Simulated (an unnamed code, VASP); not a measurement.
CaBC: VASP beside the unnamed code

Contents of INCAR:

```
SYSTEM = CaBC
PREC     = Accurate       ! precision mode
ENCUT    = 520            ! plane-wave cutoff, eV
EDIFF    = 1E-6           ! SCF threshold, eV
ISMEAR   = 0              ! smearing method
SIGMA    = 0.15           ! smearing width, eV
LREAL    = .FALSE.        ! projectors in reciprocal space
LASPH    = .TRUE.         ! aspherical terms in the spheres
NELM     = 100            ! most SCF steps
ALGO     = Normal         ! electronic algorithm
ISIF     = 2              ! what is computed and relaxed
LWAVE    = .FALSE.        ! write WAVECAR
LCHARG   = .TRUE.         ! write CHGCAR
GGA      = PE             ! functional
LELF     = .TRUE.         ! ELF
LVHAR    = .TRUE.       
NBANDS   = 26             ! bands
```

File KPOINTS:

```
regular mesh
0
G
  24 24 8
  0 0 0
```

File POSCAR:

```
CaBC
1.0
    3.1268610200      0.0000000000      0.0000000000
   -1.5634305100      2.7079410774      0.0000000000
    0.0000000000      0.0000000000      7.3520616845
Ca B C
2 2 2
Direct
    0.0000000000      0.0000000000      0.0000000000
    0.0000000000      0.0000000000      0.5000000000
    0.6666666667      0.3333333333      0.2500000000
    0.3333333333      0.6666666667      0.7500000000
    0.6666666667      0.3333333333      0.7500000000
    0.3333333333      0.6666666667      0.2500000000
```

Input for the unnamed code:

```yaml
crystal:
  lattice:
    - [3.12686102, 0.0, 0.0]
    - [-1.56343051, 2.7079410774, 0.0]
    - [0.0, 0.0, 7.3520616845]
  atoms:
    - { symbol: Ca, position: [0.0, 0.0, 0.0] }
    - { symbol: Ca, position: [0.0, 0.0, 0.5] }
    - { symbol: B, position: [0.6666666667, 0.3333333333, 0.25] }
    - { symbol: B, position: [0.3333333333, 0.6666666667, 0.75] }
    - { symbol: C, position: [0.6666666667, 0.3333333333, 0.75] }
    - { symbol: C, position: [0.3333333333, 0.6666666667, 0.25] }
basis:
  ecutwfc: 420
kpoints:
  mp_grid: { grid: [24, 24, 8] }
hamiltonian:
  xc: pbe
scf:
  occupations: { method: gaussian, width: 0.15 }
output:
  forces: true
  stress: true
  eigenvalues: true
```

Alike in both runs: task single point; functional PBE; k mesh 24 × 24 × 8; occupations gaussian, width 0.15 eV; no spin polarisation.

```csv
,VASP,unnamed code
version,VASP 6.6.1,unnamed code
potentials or method,"VASP PAW PBE potentials, release 64 (Ca_sv, B, C)","scalar-relativistic, plane waves, PAW"
plane-wave cutoff (eV),520,420
valence electrons in the cell,34,34
```

|  | VASP | unnamed code | unnamed code less VASP |
| --- | --- | --- | --- |
| gap on the k mesh at the Fermi level (eV) | none | none | - |
| pressure (GPa) | 0.5 | -0.1 | -0.68 |
| traceless stress, the component that is largest in VASP (GPa) | 27.73 | 27.49 | -0.237 |

A gap of «none» marks a metal or a gap that the smearing closes. With one functional, cell and mesh, what is left measures potentials, basis and numerics.

Run times:

- unnamed code: 40 s of wall time on 1 thread of an Arm Neoverse N1, started by `dft run input.yaml --threads 1 --pin off --max-ram 2560MiB --backend cpu --events-out ev --progress --plain --runs-dir out`.

Each run was timed once on a shared host, so it is rough. A time includes anything else that the run computed. The unnamed code was a development build.
